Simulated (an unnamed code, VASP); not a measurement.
**Two plane-wave programs on SbPd**

```xyz
2
Lattice="0.0000 2.7767 2.7767 2.7767 0.0000 2.7767 2.7767 2.7767 0.0000" Properties=species:S:1:pos:R:3 pbc="T T T"
Pd    2.7767    2.7767    2.7767
Sb    0.0000    0.0000    0.0000
```

Alike in both runs: task single point; functional HSE06; k mesh 6 × 6 × 6; occupations gaussian, width 0.05 eV; no spin polarisation.

|  | VASP | unnamed code |
| --- | --- | --- |
| version | VASP 6.6.1 | unnamed code |
| potentials or method | VASP PAW PBE potentials, release 64 (Pd, Sb) | scalar-relativistic, plane waves, PAW |
| plane-wave cutoff (eV) | 400 | 420 |
| valence electrons in the cell | 15 | 33 |

VASP gave:

- gap on the k mesh at the Fermi level (eV): none
- pressure (GPa): -3.7

**Question.** Estimate the unnamed code's values.

**Answer.** gap on the k mesh at the Fermi level (eV): none; pressure (GPa): -2.7.

A gap of «none» marks a metal or a gap that the smearing closes. VASP's potentials hold 15 valence electrons a cell and the unnamed code's 33, so a difference there can come from the potentials and not from the codes. The unnamed code's warnings: filled band counts differ across k points, stress exchange threshold loose, stress scf threshold loose.

Spin-orbit coupling is off throughout.

Cost of the runs:

|  | VASP | unnamed code |
| --- | --- | --- |
| wall time | not given | 20 s |
| run on | 1 core | 2 threads |
| processor | AMD EPYC 7R13 (Zen 3) | Arm Neoverse V2 |
| launch command | `mpirun -np 1 vasp_std > vasp.out` | `dft run input.yaml --threads 2 --pin off --max-ram 2662MiB --backend cpu --events-out ev --progress --plain --runs-dir out` |

Each time is that of a single run on a host shared with other jobs, which can slow it. A time includes anything else that the run computed. The unnamed code was a development build.
